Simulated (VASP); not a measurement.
Here is a VASP 6.6.1 calculation.

Contents of INCAR:

```
SYSTEM = Si3Sn
PREC = Accurate
ENCUT = 500
EDIFF = 1E-6
ISMEAR = 0
SIGMA = 0.01
LREAL = .False.
LASPH = .True.
NELM = 120
ALGO = Normal
ISIF = 2
LWAVE = .False.
LCHARG = .False.
GGA = PS
ISYM = 0
NBANDS = 21
GGA_COMPAT = .False.
```

File KPOINTS:

```
regular mesh
0
Gamma
  6 6 4
  0 0 0
```

File POSCAR:

```
Si3Sn
1.0
   -0.0000003373     -2.8521023932     -2.8521030552
   -2.8521023932     -0.0000003373     -2.8521030552
    2.8718965502      2.8718965502     -5.7239999322
Sn Si
1 3
Direct
    0.5005830857      0.5005830857      0.4982506597
    0.0001547642      0.0001547642     -0.0004643326
    0.6312161550      0.6312161550      0.1063516188
    0.1180459951      0.1180459951      0.6458620542
```

Potentials or basis: VASP PAW PBE potentials, release 64 (Sn_d, Si).

Run with:

```sh
$ cat potpaw_PBE.64/Sn_d/POTCAR potpaw_PBE.64/Si/POTCAR > POTCAR
$ mpirun -np 1 vasp_std > vasp.out
```

Q: Predict the pressure.

A: 0.0 GPa.

Q: Estimate the band gap on the k mesh.

A: 0.09 eV (least direct gap 0.33 eV).

Q: Estimate the largest force.

A: 0.022 eV/Å.

Stress tensor (GPa, compression positive):
```
-0.01 -0.07  0.08
-0.07 -0.01  0.08
 0.08  0.08  0.00
```

Caveat: the PAW data sets were made with another functional, which shifts forces and pressure a little; spin-orbit coupling is left out, which moves the levels of the heavy elements. A k mesh can miss the band edges.

Time and hardware: the PBEsol single point behind this (4 atoms in its input) took 2.5 min of wall time on one MPI rank of Intel Xeon 8481C. The host was shared with other jobs, which can slow a run.
